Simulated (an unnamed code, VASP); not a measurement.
# One calculation of Ge, two programs

```
CELL_PARAMETERS angstrom
2.78983 0.00000 0.00000
0.00000 4.11291 0.00000
0.00000 0.00000 5.80872
ATOMIC_POSITIONS crystal
Ge 0.00000 0.00000 0.28025
Ge 0.00000 0.00000 0.71975
Ge 0.00000 0.50000 0.00000
```

Alike in both runs: functional PBE; k mesh 6 × 4 × 4; occupations gaussian, width 0.1 eV; no spin polarisation.

The unnamed code relaxed the structure, and its values are those at the end. VASP's run is a single point on that final structure, the one shown.

|  | VASP | unnamed code |
| --- | --- | --- |
| version | VASP 6.6.1 | unnamed code |
| potentials or method | VASP PAW PBE potentials, release 64 (Ge_d) | scalar-relativistic, plane waves, PAW |
| plane-wave cutoff (eV) | 520 | 420 |
| valence electrons in the cell | 42 | 42 |

|  | VASP | unnamed code | unnamed code less VASP |
| --- | --- | --- | --- |
| gap on the k mesh at the Fermi level (eV) | none | none | - |
| pressure (GPa) | 0.1 | 0.1 | -0.03 |
| rms of the force components (eV/Å) | 0.005 | 0.006 | +0.0014 |

A gap of «none» marks a metal or a gap that the smearing closes.

The k mesh is coarse, so the values compare programs but aren't converged.

Run times:

- unnamed code: 31 s of wall time on 1 thread of an Arm Neoverse V2, started by `dft run input.yaml --threads 1 --pin off --max-ram 2560MiB --backend cpu --events-out ev --progress --plain --runs-dir out`.

Each run was timed once on a host shared with other jobs, which can slow it. The unnamed code's time covers its whole relaxation, of 11 steps. The unnamed code was a development build.
